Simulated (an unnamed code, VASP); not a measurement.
**Two plane-wave programs on CuI**

INCAR

```
SYSTEM = CuI
ALGO = Normal ; EDIFF = 1E-6
ENCUT = 520 ; GGA = PE
ISIF = 2 ; ISMEAR = -1
LASPH = .True. ; LCHARG = .False.
LREAL = .False. ; LWAVE = .False.
NBANDS = 16 ; NELM = 100
PREC = Accurate ; SIGMA = 0.02
```

KPOINTS

```
k-points
0
Gamma
  8 8 8
  0 0 0
```

File POSCAR:

```
CuI
1.0
   -0.0180721737      3.0090169160      3.0090169160
    3.0090169160     -0.0180721737      3.0090169160
    3.0090169160      3.0090169160     -0.0180721737
Cu I
1 1
Direct
   -0.0006676841     -0.0006676841     -0.0006676841
    0.2506676841      0.2506676841      0.2506676841
```

Input for the unnamed code:

```yaml
crystal:
  lattice:
    - [-0.0180721737, 3.009016916, 3.009016916]
    - [3.009016916, -0.0180721737, 3.009016916]
    - [3.009016916, 3.009016916, -0.0180721737]
  atoms:
    - { symbol: Cu, position: [-0.0006676841, -0.0006676841, -0.0006676841] }
    - { symbol: I, position: [0.2506676841, 0.2506676841, 0.2506676841] }
kpoints:
  mp_grid: { grid: [8, 8, 8] }
  band_path:
    path:
      - [0.0, 0.0, 0.0]
      - [-0.5, -0.5, 0.0]
      - [-0.375, -0.375, 0.25]
      - [-0.375, 0.0, 0.375]
      - [0.0, 0.0, 0.5]
      - [-0.5, -0.25, 0.25]
    npoints: 1
hamiltonian:
  xc: pbe
scf:
  occupations: { method: fermi_dirac, width: 0.02 }
  n_extra_bands: 4
output:
  forces: true
  stress: true
  eigenvalues: true
  write_density: true
  write_potential: true
  elf: true
  volumetric_format: npy
```

Change from the starting cell: epitaxial_111 strain +0.5%.

Alike in both runs: task single point; functional PBE; k mesh 8 × 8 × 8; occupations fermi-dirac, width 0.02 eV; no spin polarisation.

|  | VASP | unnamed code |
| --- | --- | --- |
| version | VASP 6.6.1 | unnamed code |
| potentials or method | VASP PAW PBE potentials, release 64 (Cu, I) | plane waves, PAW |
| plane-wave cutoff (eV) | 520 | 420 |
| valence electrons in the cell | 18 | 36 |

```csv
,VASP,unnamed code,unnamed code less VASP
gap on the k mesh at the Fermi level (eV),1.17,1.15,-0.022
pressure (GPa),0.9,0.9,+0.01
"traceless stress, the component that is largest in VASP (GPa)",0.13,0.13,0.000
```

VASP's potentials hold 18 valence electrons a cell and the unnamed code's 36, so a difference there can come from the potentials and not from the codes.

Neither program's run includes spin-orbit coupling.

Cost of the runs:

- unnamed code: 10 s of wall time on 2 threads (processor not recorded), started by `dft run input.yaml --threads 2 --pin off --max-ram 2211MiB --backend cpu --events-out ev --progress --plain --runs-dir out`.

Each run was timed once on a host shared with other jobs, which can slow it. A run may also have computed things that aren't shown. The unnamed code was a development build. These times show the scale of the cost.
